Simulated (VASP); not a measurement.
# ZnS (F-43m) in VASP: further runs

Runs on ZnS. Level: PBE. Tasks: single point.

Program: VASP 6.6.1. These are calculated values, not measurements. Logs are shortened: lines on timing, memory, paths and dates and some standing lists are left out, and cuts for length are marked.

**What was measured.**

From “Electronic, vibrational, and thermodynamic properties of ZnS (zincblende and rocksalt structure)”, 2009, arxiv:0911.5022, for a bulk crystal of ZnS at 19 K: band gap 3.85 eV (direct).

How close the calculation comes is told below.

**1. The cell of the first run**

It takes space group F-43m (No. 216, cubic). Conventional cell: a = 5.444 Å, b = 5.444 Å, c = 5.444 Å, α = 90.00°, β = 90.00°, γ = 90.00°. Within 3.1 Å of Zn (site symmetry -43m) lie 4 S at 2.36 Å. Within 3.1 Å of S (site symmetry -43m) lie 4 Zn at 2.36 Å.

**2. Single point, PBE**

File INCAR:

```
  ALGO = Normal
  EDIFF = 1E-6
  ENCUT = 500
  GGA = PE
  GGA_COMPAT = F
  ISIF = 2
  ISMEAR = 0
  LASPH = T
  LCHARG = T
  LELF = T
  LREAL = F
  LVHAR = T
  LWAVE = F
  NBANDS = 16
  NELM = 120
  PREC = Accurate
  SIGMA = 0.02
```

File KPOINTS:

```
k-points
0
Gamma
  10 10 10
```

File POSCAR:

```
ZnS
1.0
    0.0000000000      2.7217981017      2.7217981017
    2.7217981017      0.0000000000      2.7217981017
    2.7217981017      2.7217981017      0.0000000000
Zn S
1 1
Direct
    0.2500000000      0.2500000000      0.2500000000
    0.0000000000      0.0000000000      0.0000000000
```

Potentials or basis: VASP PAW PBE potentials, release 64 (Zn, S).

Launch:

```console
$ cat potpaw_PBE.64/Zn/POTCAR potpaw_PBE.64/S/POTCAR > POTCAR
$ mpirun -np 1 vasp_std > vasp.out
```

OUTCAR:

```text
EDIFF = 1E-6
   ENCUT = 500
   GGA = PE
   ISIF = 2
   ISMEAR = 0
   LASPH = T
   LREAL = F
   NELM = 120
   PREC = Accurate

 ion  position               nearest neighbor table
   1  0.250  0.250  0.250-   2 2.36   2 2.36   2 2.36   2 2.36
   2  0.000  0.000  0.000-   1 2.36   1 2.36   1 2.36   1 2.36

  LATTYP: Found a face centered cubic cell.
 ALAT       =     5.4435962034

  Lattice vectors:

 A1 = (   0.0000000000,   2.7217981017,   2.7217981017)
 A2 = (   2.7217981017,   0.0000000000,   2.7217981017)
 A3 = (   2.7217981017,   2.7217981017,   0.0000000000)

Analysis of symmetry for initial positions (statically):
=====================================================================
 Subroutine PRICEL returns:
 Original cell was already a primitive cell.

 Routine SETGRP: Setting up the symmetry group for a
 face centered cubic supercell.

 Subroutine GETGRP returns: Found 24 space group operations
 (whereof 24 operations were pure point group operations)
 out of a pool of 48 trial point group operations.

The static configuration has the point symmetry T_d .

Analysis of symmetry for dynamics (positions and initial velocities):
=====================================================================
 Subroutine PRICEL returns:
 Original cell was already a primitive cell.

 Routine SETGRP: Setting up the symmetry group for a
 face centered cubic supercell.

 Subroutine GETGRP returns: Found 24 space group operations
 (whereof 24 operations were pure point group operations)
 out of a pool of 48 trial point group operations.

The dynamic configuration has the point symmetry T_d .

 Subroutine INISYM returns: Found 24 space group operations
 (whereof 24 operations are pure point group operations),
 and found     1 'primitive' translations

----------------------------------------------------------------------------------------

                                     Primitive cell

  volume of cell :      40.3272

  direct lattice vectors                    reciprocal lattice vectors
     0.000000000  2.721798102  2.721798102    -0.183702090  0.183702090  0.183702090
     2.721798102  0.000000000  2.721798102     0.183702090 -0.183702090  0.183702090
     2.721798102  2.721798102  0.000000000     0.183702090  0.183702090 -0.183702090

  length of vectors
     3.849203789  3.849203789  3.849203789     0.318181353  0.318181353  0.318181353

  position of ions in fractional coordinates (direct lattice)
     0.250000000  0.250000000  0.250000000
     0.000000000  0.000000000  0.000000000

  ion indices of the primitive-cell ions
   primitive index   ion index
                 1           1
                 2           2

----------------------------------------------------------------------------------------

 KPOINTS: k-points

Automatic generation of k-mesh.
 Grid dimensions read from file:
 generate k-points for:   10   10   10

 Generating k-lattice:

  Cartesian coordinates                     Fractional coordinates (reciprocal lattice)
    -0.018370209  0.018370209  0.018370209     0.100000000  0.000000000  0.000000000
     0.018370209 -0.018370209  0.018370209     0.000000000  0.100000000  0.000000000
     0.018370209  0.018370209 -0.018370209     0.000000000  0.000000000  0.100000000

  Length of vectors
     0.031818135  0.031818135  0.031818135

  Shift w.r.t. Gamma in fractional coordinates (k-lattice)
     0.000000000  0.000000000  0.000000000

 Subroutine IBZKPT returns following result:
 ===========================================

 Found     47 irreducible k-points:

 Following reciprocal coordinates:
            Coordinates               Weight
  0.000000  0.000000  0.000000      1.000000
  0.100000  0.000000  0.000000      8.000000
  0.200000  0.000000  0.000000      8.000000
  0.300000  0.000000  0.000000      8.000000
  0.400000  0.000000  0.000000      8.000000
  0.500000  0.000000  0.000000      4.000000
[... 16 lines left out ...]
  0.300000  0.300000  0.000000      6.000000
  0.400000  0.300000  0.000000     24.000000
 [... further k-points ...]
   k-points           NKPTS =     47   k-points in BZ     NKDIM =     47   number of bands    NBANDS=     16
   number of dos      NEDOS =    301   number of ions     NIONS =      2
   total plane-waves  NPLWV =  21952
   dimension x,y,z NGX =    28 NGY =   28 NGZ =   28
   dimension x,y,z NGXF=    56 NGYF=   56 NGZF=   56
   ions per type =               1   1
   NGX,Y,Z   is equivalent  to a cutoff of  12.09, 12.09, 12.09 a.u.
   NGXF,Y,Z  is equivalent  to a cutoff of  24.19, 24.19, 24.19 a.u.
 SYSTEM =  unknown system
   PREC   = accura    normal or accurate (medium, high low for compatibility)
   ISTART =      0    job   : 0-new  1-cont  2-samecut
   ICHARG =      2    charge: 1-file 2-atom 10-const
   ISPIN  =      1    spin polarized calculation?
   LNONCOLLINEAR =      F non collinear calculations
   LSORBIT =      F    spin-orbit coupling
   LASPH  =      T    aspherical Exc in radial PAW
   ENCUT  =  500.0 eV  36.75 Ry    6.06 a.u.   7.02  7.02  7.02*2*pi/ulx,y,z
   NELM   =    120;   NELMIN=  2; NELMDL= -5     # of ELM steps
   EDIFF  = 0.1E-05   stopping-criterion for ELM
   LREAL  =      F    real-space projection
   EDIFFG = 0.1E-04   stopping-criterion for IOM
   NSW    =      0    number of steps for IOM
   IBRION =     -1    ionic relax: 0-MD 1-quasi-New 2-CG
   NFREE  =      0    steps in history (QN), initial steepest desc. (CG)
   ISIF   =      2    stress and relaxation
   ISYM   =      2    0-nonsym 1-usesym 2-fastsym
   POTIM  = 0.5000    time-step for ionic-motion
   TEBEG  =    0.0;   TEEND  =   0.0 temperature during run
   PSTRESS=    0.0 pullay stress
   NELECT =      18.0000    total number of electrons
   NUPDOWN=      -1.0000    fix difference up-down
   EMIN   =  10.00;   EMAX   =-10.00  energy-range for DOS
   EFERMI =   0.00;   METHOD = LEGACY
   ISMEAR =     0;   SIGMA  =   0.02  broadening in eV -4-tet -1-fermi 0-gaus
   EFERMI_NEDOS =   21; number of points for ismear=-14 and -15
   IALGO  =     38    algorithm
   IMIX   =      4    mixing-type and parameters
     AMIX     =   0.40;   BMIX     =  1.00
     AMIX_MAG =   1.60;   BMIX_MAG =  1.00
  volume/ion in A,a.u.               =      20.16       136.07
  Fermi-wavevector in a.u.,A,eV,Ry     =   1.251122  2.364278 21.297294  1.565307
  Thomas-Fermi vector in A             =   2.385085
   LORBIT       =      0    0 simple, 1 ext, 2 COOP (PROOUT), +10 PAW based schemes
   GGA     = PE    functional components
   LHFCALC =     F    Hartree Fock is set to
   AEXX    =    0.0000 exact exchange contribution
   IVDW    =     0    specifies the selected vdW correction
   LEPSILON=     F    determine dielectric tensor
   LRPA    =     F    only Hartree local field effects (RPA)
 non-spin polarized calculation
 Gauss-broadening in eV      SIGMA  =   0.02
  energy-cutoff  :      500.00
  volume of cell :       40.33
 maximum number of plane-waves:      1034
   NGX = 13   NGY = 13   NGZ = 13

 number of electron      17.9999988 magnetization

 Free energy of the ion-electron system (eV)
  ---------------------------------------------------
  ext. energy  EPLUGINS =         0.00000000
  ---------------------------------------------------
  free energy    TOTEN  =        -6.85235161 eV

  energy without entropy =       -6.85235161  energy(sigma->0) =       -6.85235161

 E-fermi :   2.0475     XC(G=0):  -9.5277

 val. band max:        1.9053613049   @ k =   0.0000   0.0000   0.0000
 cond. band min:       3.9236970237   @ k =   0.0000   0.0000   0.0000
 fundamental gap:      2.0183357188
 Fermi energy:         2.0474566922

 k-point     1 :       0.0000    0.0000    0.0000
  band No.  band energies     occupation
      1     -11.0848      2.00000
      2      -4.3495      2.00000
      3      -4.3495      2.00000
      4      -4.3495      2.00000
      5      -3.8770      2.00000
      6      -3.8770      2.00000
[... 8 lines left out ...]
     15      13.6422      0.00000
     16      13.6530      0.00000

 k-point     2 :       0.1000    0.0000    0.0000
  band No.  band energies     occupation
      1     -11.0122      2.00000
      2      -4.3484      2.00000
      3      -4.3364      2.00000
      4      -4.3364      2.00000
      5      -3.8782      2.00000
      6      -3.8782      2.00000
[... 8 lines left out ...]
     15      13.2074      0.00000
     16      14.2397      0.00000

 k-point     3 :       0.2000    0.0000    0.0000
  band No.  band energies     occupation
      1     -10.8119      2.00000
      2      -4.3276      2.00000
      3      -4.3038      2.00000
      4      -4.3038      2.00000
      5      -3.8781      2.00000
      6      -3.8781      2.00000
[... 8 lines left out ...]
     15      12.7952      0.00000
     16      14.3592      0.00000

 k-point     4 :       0.3000    0.0000    0.0000
  band No.  band energies     occupation
      1     -10.5407      2.00000
      2      -4.2690      2.00000
      3      -4.2690      2.00000
      4      -4.2368      2.00000
      5      -3.8703      2.00000
      6      -3.8703      2.00000
[... 8 lines left out ...]
     15      13.1511      0.00000
     16      13.8048      0.00000

 k-point     5 :       0.4000    0.0000    0.0000
  band No.  band energies     occupation
      1     -10.2974      2.00000
      2      -4.2466      2.00000
      3      -4.2466      2.00000
      4      -4.0019      2.00000
      5      -3.8560      2.00000
      6      -3.8560      2.00000
[... 8 lines left out ...]
     15      14.2675      0.00000
     16      14.2675      0.00000

 k-point     6 :       0.5000    0.0000    0.0000
  band No.  band energies     occupation
      1     -10.1975      2.00000
      2      -4.2397      2.00000
      3      -4.2397      2.00000
      4      -3.8484      2.00000
      5      -3.8484      2.00000
      6      -3.6816      2.00000
[... 8 lines left out ...]
     15      15.2560      0.00000
     16      15.2560      0.00000

 k-point     7 :       0.1000    0.1000    0.0000
  band No.  band energies     occupation
      1     -10.9879      2.00000
      2      -4.3608      2.00000
      3      -4.3254      2.00000
      4      -4.3254      2.00000
      5      -3.8873      2.00000
      6      -3.8702      2.00000
[... 8 lines left out ...]
     15      13.7708      0.00000
     16      14.5114      0.00000

 k-point     8 :       0.2000    0.1000    0.0000
  band No.  band energies     occupation
      1     -10.8300      2.00000
      2      -4.3584      2.00000
      3      -4.2936      2.00000
      4      -4.2928      2.00000
      5      -3.8949      2.00000
      6      -3.8641      2.00000
[... 8 lines left out ...]
     15      13.6409      0.00000
     16      15.2683      0.00000

 k-point     9 :       0.3000    0.1000    0.0000
  band No.  band energies     occupation
      1     -10.5810      2.00000
      2      -4.3134      2.00000
      3      -4.2550      2.00000
      4      -4.2431      2.00000
      5      -3.8906      2.00000
      6      -3.8560      2.00000
[... 8 lines left out ...]
     15      13.8175      0.00000
     16      14.7823      0.00000
[... 172 lines left out ...]
 k-point    19 :       0.5000    0.2000    0.0000
  band No.  band energies     occupation
      1     -10.1043      2.00000
      2      -4.2487      2.00000
      3      -4.1675      2.00000
      4      -3.9907      2.00000
      5      -3.8408      2.00000
      6      -3.7201      2.00000
[... 8 lines left out ...]
     15      15.3218      0.00000
     16      16.3437      0.00000

 k-point    20 :      -0.4000    0.2000    0.0000
  band No.  band energies     occupation
      1     -10.0815      2.00000
      2      -4.2339      2.00000
      3      -4.1763      2.00000
      4      -3.9185      2.00000
      5      -3.8619      2.00000
      6      -3.6692      2.00000
[... 8 lines left out ...]
     15      13.8895      0.00000
     16      16.2448      0.00000

 k-point    21 :      -0.3000    0.2000    0.0000
  band No.  band energies     occupation
      1     -10.2197      2.00000
      2      -4.2316      2.00000
      3      -4.2043      2.00000
      4      -4.0498      2.00000
      5      -3.8863      2.00000
      6      -3.8158      2.00000
[... 8 lines left out ...]
     15      14.9982      0.00000
     16      16.2563      0.00000

 k-point    22 :      -0.2000    0.2000    0.0000
  band No.  band energies     occupation
      1     -10.4488      2.00000
      2      -4.2496      2.00000
      3      -4.2461      2.00000
      4      -4.2224      2.00000
      5      -3.8970      2.00000
      6      -3.8411      2.00000
[... 8 lines left out ...]
     15      14.6983      0.00000
     16      16.3750      0.00000

 k-point    23 :       0.3000    0.3000    0.0000
  band No.  band energies     occupation
      1     -10.3584      2.00000
      2      -4.3855      2.00000
      3      -4.1583      2.00000
      4      -4.1583      2.00000
      5      -3.9041      2.00000
      6      -3.8305      2.00000
[... 8 lines left out ...]
     15      14.7074      0.00000
     16      18.3956      0.00000

 k-point    24 :       0.4000    0.3000    0.0000
  band No.  band energies     occupation
      1     -10.1662      2.00000
      2      -4.3504      2.00000
      3      -4.1158      2.00000
      4      -4.1061      2.00000
      5      -3.8504      2.00000
      6      -3.8233      2.00000
[... 8 lines left out ...]
     15      15.2347      0.00000
     16      17.6073      0.00000

 [... further k-points ...]

------------------------ aborting loop because EDIFF is reached ----------------------------------------

  FORCE on cell =-STRESS in cart. coord.  units (eV):
  Direction    XX          YY          ZZ          XY          YZ          ZX
  --------------------------------------------------------------------------------------
  -------------------------------------------------------------------------------------
  Total        0.0349038      0.0349038      0.0349038     -0.0000000      0.0000000     -0.0000000
  in kB        1.3867088      1.3867088      1.3867088     -0.0000000      0.0000000     -0.0000000
  external PRESSURE =       1.3867088 kB  Pullay stress =       0.0000000 kB

 VOLUME and BASIS-vectors are now :
 -----------------------------------------------------------------------------
  energy-cutoff  :      500.00
  volume of cell :       40.33
      direct lattice vectors                 reciprocal lattice vectors
     0.000000000  2.721798102  2.721798102    -0.183702090  0.183702090  0.183702090
     2.721798102  0.000000000  2.721798102     0.183702090 -0.183702090  0.183702090
     2.721798102  2.721798102  0.000000000     0.183702090  0.183702090 -0.183702090

 POSITION                                       TOTAL-FORCE (eV/Angst)
 -----------------------------------------------------------------------------------
      1.36090      1.36090      1.36090        -0.000000     -0.000000     -0.000000
      0.00000      0.00000      0.00000         0.000000      0.000000      0.000000
 -----------------------------------------------------------------------------------
    total drift:                               -0.000000     -0.000000     -0.000000

  FREE ENERGIE OF THE ION-ELECTRON SYSTEM (eV)
  ---------------------------------------------------
  free  energy   TOTEN  =        -6.8523516139 eV

  energy  without entropy=       -6.8523516139  energy(sigma->0) =       -6.85235161
```

Wall time 15 s (1 thread of Intel Xeon 8481C, shared host); peak memory 0.17 GiB.

What came out:

* Free energy: -6.8524 eV
* Pressure: 0.1 GPa
* Band gap on the k mesh: 2.02 eV

(Continued in part 2 of 2.)
